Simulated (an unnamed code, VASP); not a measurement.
# Zr3PdSe4 in VASP and in the unnamed code

```xyz
8
Lattice="7.1626 0.0000 0.0000 -3.5813 6.2030 0.0000 0.0000 0.0000 3.6513" Properties=species:S:1:pos:R:3 pbc="T T T"
Zr   -1.6870    3.1613    0.0000
Zr    0.0000    6.0833    0.0000
Zr    1.6870    3.1613    0.0000
Pd    0.0000    0.0000    0.0000
Se   -1.7945    5.1714    1.8256
Se    0.0000    2.0632    1.8256
Se    3.5813    2.0677    1.8256
Se    1.7945    5.1714    1.8256
```

Alike in both runs: functional PBE; k mesh 6 × 6 × 8; occupations gaussian, width 0.1 eV; no spin polarisation.

The unnamed code relaxed the structure, and its values are those at the end. VASP's run is a single point on that final structure, the one shown.

|  | VASP | unnamed code |
| --- | --- | --- |
| version | VASP 6.6.1 | unnamed code |
| potentials or method | VASP PAW PBE potentials, release 64 (Zr_sv, Pd, Se) | scalar-relativistic, plane waves, PAW |
| plane-wave cutoff (eV) | 520 | 420 |
| valence electrons in the cell | 70 | 118 |

|  | VASP | unnamed code | unnamed code less VASP |
| --- | --- | --- | --- |
| gap on the k mesh at the Fermi level (eV) | none | none | - |
| pressure (GPa) | 0.1 | 0.0 | -0.10 |
| rms of the force components (eV/Å) | 0.007 | 0.003 | -0.0044 |

A gap of «none» marks a metal or a gap that the smearing closes. With one functional, cell and mesh, what is left measures potentials, basis and numerics. VASP's potentials hold 70 valence electrons a cell and the unnamed code's 118, so a difference there can come from the potentials and not from the codes.

Run times:

- unnamed code: 180 s of wall time on 1 thread of an Arm Neoverse V2, started by `dft run input.yaml --threads 1 --pin off --max-ram 2560MiB --backend cpu --events-out ev --progress --plain --runs-dir out`.

Each time is that of a single run on a shared host, so it is rough. The unnamed code's time covers its whole relaxation, of 4 steps. The unnamed code was a development build. These times show the scale of the cost.
